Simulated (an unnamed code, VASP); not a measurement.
One calculation of C, two programs

File INCAR:

```
PREC = Accurate ; ENCUT = 1300
EDIFF = 1E-6 ; ISMEAR = 0
SIGMA = 0.05 ; LREAL = False
LASPH = True ; NELM = 120
ALGO = Normal ; ISIF = 2
LWAVE = False ; LCHARG = False
NBANDS = 11 ; GGA_COMPAT = False
```

File KPOINTS:

```
Automatic mesh
0
Gamma
  12 12 12
```

Contents of POSCAR:

```
C
1.0
    0.0000000000      1.9953202205      1.7039681529
    1.5980219465      0.0000000000      1.7039681529
    1.5980219465      1.9953202205      0.0000000000
C
2
Direct
    0.5000000000      0.5000000000      0.5000000000
    0.7500000000      0.7500000000      0.7500000000
```

Input for the unnamed code:

```yaml
crystal:
  lattice:
    - [0.0, 1.9953202205, 1.7039681529]
    - [1.5980219465, 0.0, 1.7039681529]
    - [1.5980219465, 1.9953202205, 0.0]
  atoms:
    - { symbol: C, position: [0.5, 0.5, 0.5] }
    - { symbol: C, position: [0.75, 0.75, 0.75] }
basis:
  ecutwfc: 520.0
kpoints:
  mp_grid: { grid: [12, 12, 12] }
hamiltonian:
  xc: lda
  pseudopotentials: { kind: paw, paw: { folder: soft_1 } }
scf:
  occupations: { method: gaussian, width: 0.05 }
output:
  forces: true
  stress: true
  eigenvalues: true
```

Change from the starting cell: strain +e along x and -e along y -0.1125, strain +e along z and -e/2 along x and y -0.0350.

Alike in both runs: task single point; functional LDA; k mesh 12 × 12 × 12; occupations gaussian, width 0.05 eV; no spin polarisation.

|  | VASP | unnamed code |
| --- | --- | --- |
| version | VASP 6.6.1 | unnamed code |
| potentials or method | VASP PAW LDA potentials, release 64 (C_h) | scalar-relativistic, plane waves, PAW |
| plane-wave cutoff (eV) | 1300 | 520 |
| valence electrons in the cell | 8 | 8 |

VASP gave:

```
gap on the k mesh at the Fermi level (eV)                     : 0.66
least direct gap on the mesh (eV)                             : 3.38
pressure (GPa)                                                : 8.4
traceless stress, the component that is largest in VASP (GPa) : -142.40
```

Task: Which values does the unnamed code return?

Result: gap on the k mesh at the Fermi level (eV): 0.67; least direct gap on the mesh (eV): 3.38; pressure (GPa): 7.4; traceless stress, the component that is largest in VASP (GPa): -142.47.

The unnamed code warns that its potentials were made for another functional, while VASP's fit it. LDA's correlation is that of Perdew and Zunger in VASP and of Perdew and Wang (1992) in the unnamed code.

How long it took:

|  | unnamed code | VASP |
| --- | --- | --- |
| wall time | 2 s | not given |
| run on | 1 thread | 1 core |
| processor | Arm Neoverse V2 | AMD EPYC 7R13 (Zen 3) |
| launch command | `dft run input.yaml --threads 1 --pin off --max-ram 2048MiB --backend cpu --events-out ev --progress --plain --runs-dir out` | `mpirun -np 1 vasp_std > vasp.out` |

Each run was timed once on a shared host, so it is rough. A time includes anything else that the run computed. The unnamed code was a development build. These times show the scale of the cost.
